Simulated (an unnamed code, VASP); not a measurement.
Two plane-wave programs on Y

File INCAR:

```
SYSTEM = Y
PREC = Accurate
ENCUT = 520
EDIFF = 1E-7
ISMEAR = 1
SIGMA = 1.0
LREAL = .FALSE.
LASPH = .TRUE.
NELM = 100
ALGO = Normal
ISIF = 2
LWAVE = .FALSE.
LCHARG = .FALSE.
GGA = CA
NBANDS = 18
```

Contents of KPOINTS:

```
Automatic mesh
0
G
  10 10 6
  0 0 0
```

File POSCAR:

```
Y
1.0
    3.5392700426      0.0000000000      0.0000000000
   -1.7696350213      3.0650977678      0.0000000000
    0.0000000000      0.0000000000      5.5248319794
Y
2
Direct
    0.3333333333      0.6666666667      0.2500000000
    0.6666666667      0.3333333333      0.7500000000
```

Input for the unnamed code:

```yaml
crystal:
  lattice:
    - [3.5392700426, 0.0, 0.0]
    - [-1.7696350213, 3.0650977678, 0.0]
    - [0.0, 0.0, 5.5248319794]
  atoms:
    - { symbol: "Y", position: [0.3333333333, 0.6666666667, 0.25] }
    - { symbol: "Y", position: [0.6666666667, 0.3333333333, 0.75] }
hamiltonian:
  xc: lda
  pseudopotentials:
    kind: paw
    paw:
      "Y": "pseudopotentials/Y.paw"
basis:
  ecutwfc: 420
  fft_grid_basis: typed
kpoints:
  mp_grid: { grid: [10, 10, 6], shift: [0, 0, 0] }
magnetization:
  spin_polarized: false
scf:
  occupations: { method: cold, width: 1.0 }
  lower_state_search: "off"
output:
  stress: true
```

Alike in both runs: task single point; functional LDA; k mesh 10 × 10 × 6; no spin polarisation.

|  | VASP | unnamed code |
| --- | --- | --- |
| version | VASP 6.6.1 | unnamed code |
| potentials or method | VASP PAW LDA potentials, release 64 (Y_sv) | plane waves (420 eV) with PAW, scalar-relativistic |
| plane-wave cutoff (eV) | 520 | 420 |
| occupations | methfessel-paxton of order 1, width 1 eV | cold, width 1 eV |
| valence electrons in the cell | 22 | 22 |

The unnamed code gave:

```
pressure (GPa)                                                : 0.5
traceless stress, the component that is largest in VASP (GPa) : 0.86
```

Task: What did VASP give for the same quantities?

Result: Pressure (GPa): -0.2; traceless stress, the component that is largest in VASP (GPa): 0.27.

The unnamed code warns that its potentials were made for another functional, while VASP's fit it. LDA's correlation is that of Perdew and Zunger in VASP and of Perdew and Wang (1992) in the unnamed code.

Run times:

- unnamed code: 1.3 s of wall time on 2 threads of an Intel Xeon Platinum 8259CL (Skylake/Cascade Lake), started by `dft run input.yaml --threads 2 --pin off --max-ram 5120MiB --backend cpu --events-out ev --progress --plain --runs-dir out`.

Each time is that of a single run on a host shared with other jobs, which can slow it. A time includes anything else that the run computed. The unnamed code was a development build.
